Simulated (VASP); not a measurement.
Write the native input for VASP 6.6.1 that does the following.

* Task: single point
* Functional: r2SCAN
* Potentials or basis: VASP PAW PBE potentials, release 64 (Cs_sv, I)
* Cutoff: 550 eV
* k mesh: 6 × 6 × 6
* Occupations: gaussian, width 0.01 eV
* Spin: no spin polarisation
* Dipole correction: no
* Further INCAR settings: ALGO = Normal; EDIFF = 1e-06; NBANDS = 15

The system is CsI.

```xyz
2
Lattice="3.5017 3.5017 0.0000 -3.5017 3.5017 0.0000 0.0000 3.5017 3.5017" Properties=species:S:1:pos:R:3 pbc="T T T"
Cs    0.0000    0.0000    0.0000
I     0.0000    3.5017    0.0000
```

The input as run:

POSCAR

```
CsI
1.0
    3.5016713668      3.5016713668      0.0000000000
   -3.5016713668      3.5016713668      0.0000000000
    0.0000000000      3.5016713668      3.5016713668
Cs I
1 1
Direct
    0.0000000000      0.0000000000      0.0000000000
    0.5000000000      0.5000000000      0.0000000000
```

INCAR.step1

```
PREC = Accurate
ENCUT = 550
ISMEAR = 0
SIGMA = 0.01
LREAL = False
LASPH = True
NELM = 120
NBANDS = 15
GGA = PE
ALGO = Normal
EDIFF = 1E-5
LWAVE = True
LCHARG = False
GGA_COMPAT = False
```

INCAR.step2

```
PREC = Accurate
ENCUT = 550
EDIFF = 1E-6
ISMEAR = 0
SIGMA = 0.01
LREAL = False
LASPH = True
NELM = 120
ALGO = Normal
ISIF = 2
LWAVE = False
LCHARG = False
METAGGA = R2SCAN
LMIXTAU = True
NBANDS = 15
ISTART = 1
GGA_COMPAT = False
```

KPOINTS

```
Automatic mesh
0
Gamma
  6 6 6
```

Potentials or basis: VASP PAW PBE potentials, release 64 (Cs_sv, I).

Launch:

```sh
$ cat potpaw_PBE.64/Cs_sv/POTCAR potpaw_PBE.64/I/POTCAR > POTCAR
$ cp INCAR.step1 INCAR
$ mpirun -np 1 vasp_std > vasp.out
$ cp INCAR.step2 INCAR
$ mpirun -np 1 vasp_std > vasp.out
```

Results of the run:

```yaml
Pressure: 7.1 GPa
Band_gap_on_the_k_mesh: 4.21 eV
```

Caveat: the cell stands under pressure; the PAW data sets were made with another functional, which shifts forces and pressure a little; spin-orbit coupling is left out, which moves the levels of the heavy elements.

Run time: 2.8 min on 1 thread of Intel Xeon 8259CL, with other jobs on the host, peak memory 0.26 GiB.
